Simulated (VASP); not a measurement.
CrCuTeSe: single point with PBE+U

CrCuTeSe:

```xyz
4
Lattice="3.8135 -0.0937 -0.0681 -1.9879 3.5089 -0.0248 -2.0538 1.0811 6.5666" Properties=species:S:1:pos:R:3 pbc="T T T"
Te   -0.5857    4.4732    6.4692
Se   -1.8795    3.2298    2.7092
Cr    1.7700    0.9028    1.3544
Cu   -2.1096    3.3052    4.9595
```

```json
{
 "Program": "VASP 6.6.1",
 "Task": "single point",
 "Functional": "PBE",
 "Potentials or basis": "VASP PAW PBE potentials, release 64 (Te, Se, Cr_pv, Cu)",
 "Cutoff": "520 eV",
 "k mesh": "6 × 5 × 3, shifted",
 "Occupations": "fermi-dirac, width 0.1 eV",
 "Spin": "no spin polarisation",
 "Hubbard terms": "Cr d U = 3.52 eV, Cu d U = 6.0 eV"
}
```

```yaml
Pressure: 5.5 GPa
Largest_force: 2.997 eV/Å
Band_gap_on_the_k_mesh: zero (an odd number of electrons rules out a gap without spin polarisation)
```

Forces on the atoms (eV/Å):
```
Te   1.563 -0.437 -2.519
Se  -0.369 -0.177  0.875
Cr  -0.821  1.066  1.421
Cu  -0.373 -0.452  0.224
```

Stress tensor (GPa, compression positive):
```
 3.75  0.71 -1.48
 0.71 -2.02  3.68
-1.48  3.68 14.63
```

Levels at points of the mesh, in eV from the Fermi level:
```csv
k point,band 14,band 15,band 16,band 17,band 18,band 19,band 20,band 21,band 22,band 23
"(0.08, 0.00, 0.00)",-1.43,-1.19,-0.67,0.67,1.07,1.43,1.78,2.22,3.28,5.02
```

Eigenvalues of the final occupation matrices:
| site | spin | trace | eigenvalues |
| --- | --- | --- | --- |
| site 3 d | 1 | 2.12 | 0.11 0.22 0.28 0.71 0.80 |
| site 3 d | 2 | 2.12 | 0.11 0.22 0.28 0.71 0.80 |
| site 4 d | 1 | 4.74 | 0.94 0.95 0.95 0.95 0.96 |
| site 4 d | 2 | 4.74 | 0.94 0.95 0.95 0.95 0.96 |

Run time: 110 s on 1 thread of Intel(R) Xeon(R) 6975P-C (Granite Rapids), on a shared host, peak memory 0.29 GiB.

Caveat: the stress differs along the axes, from -2 to 15 GPa; spin-orbit coupling is left out, which moves the levels of the heavy elements; the run has no spin polarisation; U without spin polarisation on a metal has little footing; forces of over 1 eV/Å act on the atoms, so gaps and moduli don't describe the material at rest. Spin polarisation is off, so any magnetic state and its effect on volume and gap are missing.
